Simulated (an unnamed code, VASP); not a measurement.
**KBe: VASP beside the unnamed code**

Contents of INCAR:

```
SYSTEM = KBe
PREC = Accurate ; ENCUT = 520
EDIFF = 1E-6 ; ISMEAR = 0
SIGMA = 0.1 ; LREAL = .False.
LASPH = .True. ; NELM = 120
ALGO = Normal ; ISIF = 2
LWAVE = .False. ; LCHARG = .True.
LDIPOL = .True. ; IDIPOL = 3
DIPOL = 0.5 0.5 0.500 ; GGA = PE
IVDW = 12 ; LELF = .True.
LVHAR = .True. ; LVACPOTAV = .True.
NBANDS = 19 ; GGA_COMPAT = .False.
NELMDL = -8
```

KPOINTS

```
Automatic mesh
0
Gamma
  6 6 1
  0 0 0
```

Contents of POSCAR:

```
KBe
1.0
    5.2963851900      0.0000000000      0.0000000000
   -2.6481925900      4.5868043400      0.0000000000
    0.0000000000      0.0000000000     18.0000000000
K Be
2 2
Direct
    0.3333333300      0.6666666700      0.3950000000
    0.6666666700      0.3333333300      0.6050000000
    0.0000000000      0.0000000000      0.3950000000
    0.3333333300      0.6666666700      0.6050000000
```

Input for the unnamed code:

```yaml
crystal:
  lattice:
    - [5.29638519, 0.0, 0.0]
    - [-2.64819259, 4.58680434, 0.0]
    - [0.0, 0.0, 18.0]
  atoms:
    - { symbol: K, position: [0.33333333, 0.66666667, 0.395] }
    - { symbol: K, position: [0.66666667, 0.33333333, 0.605] }
    - { symbol: Be, position: [0.0, 0.0, 0.395] }
    - { symbol: Be, position: [0.33333333, 0.66666667, 0.605] }
  periodic: [true, true, false]
basis:
  ecutwfc: 420
kpoints:
  mp_grid: { grid: [6, 6, 1] }
hamiltonian:
  xc: pbe
  dispersion: d3bj
scf:
  occupations: { method: gaussian, width: 0.1 }
  lower_state_search: "off"
output:
  forces: true
  stress: true
  eigenvalues: true
```

Alike in both runs: task single point; functional PBE; dispersion D3(BJ); k mesh 6 × 6 × 1; occupations gaussian, width 0.1 eV; no spin polarisation.

```csv
,VASP,unnamed code
version,VASP 6.6.1,unnamed code
potentials or method,"VASP PAW PBE potentials, release 64 (K_sv, Be)","scalar-relativistic, plane waves, PAW"
plane-wave cutoff (eV),520,420
valence electrons in the cell,22,22
```

```csv
,VASP,unnamed code,unnamed code less VASP
gap on the k mesh at the Fermi level (eV),none,none,-
rms of the force components (eV/Å),0.118,0.118,+0.0002
```

Atom by atom the forces differ by 0.000 eV/Å (rms over components). A gap of «none» marks a metal or a gap that the smearing closes. The unnamed code's warnings: slab cell height set, structure snapped to symmetry.

Cost of the runs:

|  | VASP | unnamed code |
| --- | --- | --- |
| wall time | not given | 19 s |
| run on | 1 core | 1 thread |
| processor | Intel Xeon 8481C | Intel Xeon at 2.5 GHz (Skylake/Cascade Lake) |
| launch command | `mpirun -np 1 vasp_std > vasp.out` | `dft run input.yaml --threads 1 --pin off --max-ram 2560MiB --backend cpu --events-out ev --progress --plain --runs-dir out` |

Each run was timed once on a shared host, so it is rough. A time includes anything else that the run computed. The unnamed code was a development build. These times show the scale of the cost.
